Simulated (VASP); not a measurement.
Set up this calculation in VASP 6.6.1, as the native input.

```
Task                   : single point
Functional             : LDA
Potentials or basis    : VASP PAW LDA potentials, release 64 (Zn, Se)
Cutoff                 : 500 eV
k mesh                 : 8 × 8 × 8
Occupations            : gaussian, width 0.01 eV
Spin                   : non-collinear spin, zero start, spin-orbit coupling
Starting moments       : [[0.0, 0.0, 0.0], [0.0, 0.0, 0.0]] μB
Dipole correction      : no
Further INCAR settings : ALGO = Normal; EDIFF = 1e-06; NBANDS = 30
```

The structure of ZnSe lies in POSCAR:

```
ZnSe
1.0
   -0.0139187929      2.7767991856      2.7767991856
    2.7767991856     -0.0139187929      2.7767991856
    2.7767991856      2.7767991856     -0.0139187929
Zn Se
1 1
Direct
    0.0004535108      0.0004535108      0.0004535108
    0.7495464892      0.7495464892      0.7495464892
```

This cell differs from its parent crystal: equal xy, yz and zx engineering shears of -0.5 %.

These files were run (other wordings do the same):

INCAR

```
SYSTEM = ZnSe
ALGO     = Normal         ! electronic algorithm
EDIFF    = 1E-6           ! SCF threshold, eV
ENCUT    = 500            ! plane-wave cutoff, eV
GGA      = CA             ! functional
GGA_COMPAT= .False.      
ISIF     = 2              ! what is computed and relaxed
ISMEAR   = 0              ! smearing method
LASPH    = .True.         ! aspherical terms in the spheres
LCHARG   = .False.        ! write CHGCAR
LNONCOLLINEAR= .True.         ! non-collinear magnetism
LORBIT   = 11             ! projections on sites
LORBMOM  = .True.       
LREAL    = .False.        ! projectors in reciprocal space
LSORBIT  = .True.         ! spin-orbit coupling
LWAVE    = .False.        ! write WAVECAR
MAGMOM   = 0 0 0 0 0 0    ! initial moments
NBANDS   = 30             ! bands
NELM     = 200            ! most SCF steps
PREC     = Accurate       ! precision mode
SIGMA    = 0.01           ! smearing width, eV
```

KPOINTS

```
k-points
0
Gamma
  8 8 8
  0 0 0
```

Potentials or basis: VASP PAW LDA potentials, release 64 (Zn, Se).

Run with:

```console
$ cat potpaw_LDA.64/Zn/POTCAR potpaw_LDA.64/Se/POTCAR > POTCAR
$ mpirun -np 1 vasp_ncl > vasp.out
```

Results of the run:

```
Pressure                                              : 0.4 GPa
Net moment                                            : 0.00 μB per cell
Valence electrons inside the program's atomic spheres : Zn 10.85; Se 3.92
```

Caveat: the cell differs from its parent crystal (equal xy, yz and zx engineering shears of -0.5 %).

Wall time 8.6 min on 1 thread of Oxide Virtual Turin-like Processor, with other jobs on the host, peak memory 0.33 GiB.
